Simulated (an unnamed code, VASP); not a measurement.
Two plane-wave programs on Tl

INCAR

```
SYSTEM = Tl
PREC = Accurate ; ENCUT = 520
EDIFF = 1E-6 ; ISMEAR = -1
SIGMA = 0.3 ; LREAL = .False.
LASPH = .True. ; NELM = 60
ALGO = Normal ; ISIF = 2
LWAVE = .False. ; LCHARG = .False.
NBANDS = 20
```

File KPOINTS:

```
regular mesh
0
Gamma
  11 11 6
  0 0 0
```

File POSCAR:

```
Tl
1.0
    3.4014029632      0.0000000000      0.0000000000
   -1.7007014816      2.9457013746      0.0000000000
    0.0000000000      0.0000000000      5.4430041633
Tl
2
Direct
    0.3333333333      0.6666666667      0.2500000000
    0.6666666667      0.3333333333      0.7500000000
```

Input for the unnamed code:

```yaml
crystal:
  lattice:
    - [3.4014029632, 0.0, 0.0]
    - [-1.7007014816, 2.9457013746, 0.0]
    - [0.0, 0.0, 5.4430041633]
  atoms:
    - { symbol: Tl, position: [0.3333333333, 0.6666666667, 0.25] }
    - { symbol: Tl, position: [0.6666666667, 0.3333333333, 0.75] }
hamiltonian:
  xc: lda
  pseudopotentials:
    kind: paw
    paw:
      Tl: "pseudopotentials/Tl.paw"
basis:
  ecutwfc: 420
  fft_grid_basis: typed
kpoints:
  mp_grid: { grid: [11, 11, 6], shift: [0, 0, 0] }
magnetization:
  spin_polarized: false
scf:
  occupations: { method: fermi_dirac, width: 0.3 }
  lower_state_search: "off"
output:
  stress: true
  write_density: true
  write_potential: true
  elf: true
  volumetric_format: npy
```

Alike in both runs: task single point; functional LDA; k mesh 11 × 11 × 6; occupations fermi-dirac, width 0.3 eV; no spin polarisation.

|  | VASP | unnamed code |
| --- | --- | --- |
| version | VASP 6.6.1 | unnamed code |
| potentials or method | VASP PAW LDA potentials, release 64 (Tl_d) | plane waves (420 eV) with PAW, scalar-relativistic |
| plane-wave cutoff (eV) | 520 | 420 |
| valence electrons in the cell | 26 | 26 |

```tsv
	VASP	unnamed code	unnamed code less VASP
pressure (GPa)	0.4	0.3	-0.09
```

The unnamed code warns that its potentials were made for another functional, while VASP's fit it. LDA's correlation is that of Perdew and Zunger in VASP and of Perdew and Wang (1992) in the unnamed code.

Neither program's run includes spin-orbit coupling.

Cost of the runs:

|  | unnamed code | VASP |
| --- | --- | --- |
| wall time | 1.9 s | not given |
| run on | 2 threads | 1 core |
| processor | Arm Neoverse V1 | Intel Xeon Platinum 8488C (Sapphire Rapids) |
| launch command | `dft run input.yaml --threads 2 --pin off --max-ram 5120MiB --backend cpu --events-out ev --progress --plain --runs-dir out` | `mpirun -np 1 vasp_std > vasp.out` |

Each time is that of a single run on a shared host, so it is rough. A time includes anything else that the run computed. The unnamed code was a development build.
